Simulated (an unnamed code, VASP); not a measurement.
One calculation of CoGeF4, two programs

```
Co Ge F
1.0
     0.00000    3.21255    3.21255
     3.21255    0.00000    3.21255
     3.21255    3.21255    0.00000
Co Ge F
1 1 4
Direct
  0.00000 0.00000 0.00000
  0.75000 0.75000 0.75000
  0.37500 0.87500 0.37500
  0.37500 0.37500 0.87500
  0.37500 0.37500 0.37500
  0.87500 0.37500 0.37500
```

Alike in both runs: task relaxation of cell and atoms; functional PBE; k mesh 10 × 10 × 10; occupations gaussian, width 0.1 eV; collinear spin.

```csv
,VASP,unnamed code
version,VASP 6.6.1,unnamed code
potentials or method,"VASP PAW PBE potentials, release 64 (Co, Ge_d, F)","scalar-relativistic, plane waves, PAW"
plane-wave cutoff (eV),600,420
valence electrons in the cell,51,59
```

|  | VASP | unnamed code | unnamed code less VASP |
| --- | --- | --- | --- |
| gap on the k mesh at the Fermi level, each at its own relaxed structure (eV) | none | none | - |
| net moment per atom (μB) | 0.50 | 0.50 | 0.000 |
| size of the moment on the site where the two differ most (μB) | 2.15 | 2.17 | +0.025 |
| relaxed volume (Å³/atom) | 11.48 | 11.51 | +0.034 |
| relaxed length of the cell vector where the two differ most in proportion (Å) | 4.601 | 4.606 | +0.0045 |

Site moments also hang on the region over which each program counts them. A gap of «none» marks a metal or a gap that the smearing closes. VASP's potentials hold 51 valence electrons a cell and the unnamed code's 59, so a difference there can come from the potentials and not from the codes.

Time and hardware:

- unnamed code: 171 s of wall time on 1 thread of a virtual AMD Turin (Zen 5), started by `dft run input.yaml --threads 1 --pin off --max-ram 2560MiB --backend cpu --events-out ev --progress --plain --runs-dir out`.

Each run was timed once on a shared host, so it is rough. The unnamed code's time covers its whole relaxation, of 7 steps. The unnamed code was a development build. These times show the scale of the cost.
